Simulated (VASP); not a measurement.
Ga9As8 (a cell with a defect): single point with PBE

The system is Ga9As8 (a cell with a defect).

```
Ga As
1.0
     0.00000    5.75018    5.75018
     5.75018    0.00000    5.75018
     5.75018    5.75018    0.00000
Ga As
9 8
Direct
  0.99279 0.00712 0.99295
  0.99344 0.00664 0.50648
  0.00063 0.50106 0.99767
  0.99356 0.49355 0.50636
  0.50713 0.00712 0.99296
  0.49979 0.99965 0.50077
  0.50704 0.49288 0.99304
  0.50652 0.49356 0.50635
  0.25102 0.75181 0.24613
  0.12175 0.13449 0.12201
  0.12839 0.12403 0.62363
  0.12190 0.62184 0.12210
  0.12278 0.62277 0.63168
  0.62356 0.12362 0.12926
  0.62395 0.12404 0.62363
  0.63415 0.62184 0.12210
  0.62403 0.62826 0.62368
```

* Program: VASP 6.6.1
* Task: single point
* Functional: PBE
* Potentials or basis: VASP PAW PBE potentials, release 64 (Ga_d, As)
* Cutoff: 520 eV
* k mesh: 2 × 2 × 2
* Occupations: fermi-dirac, width 0.15 eV
* Spin: no spin polarisation
* Dipole correction: no
* Further INCAR settings: LREAL = Auto; ALGO = Normal; EDIFF = 1e-07; NBANDS = 92

| Property | Result |
| --- | --- |
| Pressure | 5.8 GPa |
| Largest force | 0.060 eV/Å |
| Band gap on the k mesh | zero (an odd number of electrons rules out a gap without spin polarisation) |

Forces on the atoms (eV/Å):
```
Ga   0.002  0.030  0.002
Ga  -0.013 -0.011  0.011
Ga   0.006  0.008 -0.008
Ga  -0.010 -0.010  0.010
Ga   0.002 -0.002 -0.030
Ga   0.000 -0.001  0.001
Ga   0.027  0.000  0.000
Ga  -0.010 -0.010  0.009
Ga   0.021  0.032 -0.032
As   0.020 -0.040  0.040
As   0.013 -0.009 -0.014
As  -0.038 -0.042 -0.017
As   0.024  0.021 -0.021
As  -0.009 -0.009  0.009
As   0.013  0.014  0.009
As  -0.038  0.017  0.042
As  -0.011  0.013 -0.013
```

Levels at points of the mesh, in eV from the Fermi level:
| k point | band 74 | band 75 | band 76 | band 77 | band 78 | band 79 | band 80 | band 81 | band 82 | band 83 |
| --- | --- | --- | --- | --- | --- | --- | --- | --- | --- | --- |
| (0.00, 0.00, 0.00) | -1.83 | -1.82 | -0.86 | -0.86 | -0.86 | -0.68 | -0.01 | -0.01 | -0.01 | 0.32 |
| (0.50, 0.00, 0.00) | -1.55 | -1.55 | -1.49 | -1.49 | -1.20 | 0.14 | 0.63 | 1.04 | 1.06 | 1.10 |
| (0.00, 0.50, 0.00) | -1.55 | -1.55 | -1.49 | -1.49 | -1.20 | 0.14 | 0.63 | 1.05 | 1.06 | 1.10 |
| (0.00, 0.00, 0.50) | -1.55 | -1.55 | -1.49 | -1.49 | -1.20 | 0.13 | 0.63 | 1.05 | 1.05 | 1.09 |
| (0.50, 0.50, 0.50) | -1.55 | -1.55 | -1.49 | -1.49 | -1.20 | 0.14 | 0.63 | 1.04 | 1.06 | 1.10 |
| (0.50, 0.50, 0.00) | -2.13 | -2.12 | -1.94 | -1.92 | -0.45 | 0.63 | 1.22 | 1.55 | 1.57 | 1.58 |
| (0.00, 0.50, 0.50) | -2.13 | -2.12 | -1.94 | -1.92 | -0.45 | 0.63 | 1.22 | 1.55 | 1.57 | 1.58 |
| (0.50, 0.00, 0.50) | -2.13 | -2.12 | -1.94 | -1.92 | -0.45 | 0.63 | 1.22 | 1.55 | 1.57 | 1.58 |

Run time: 7.7 min on 1 thread of Intel(R) Xeon(R) Platinum 8488C (Sapphire Rapids), on a shared host, peak memory 0.56 GiB.

Caveat: the k points lie up to 0.47 Å⁻¹ apart, too coarse for converged energies and pressures of a metal; an odd number of electrons without spin polarisation forces a metal; a magnetic or distorted state may lie lower.
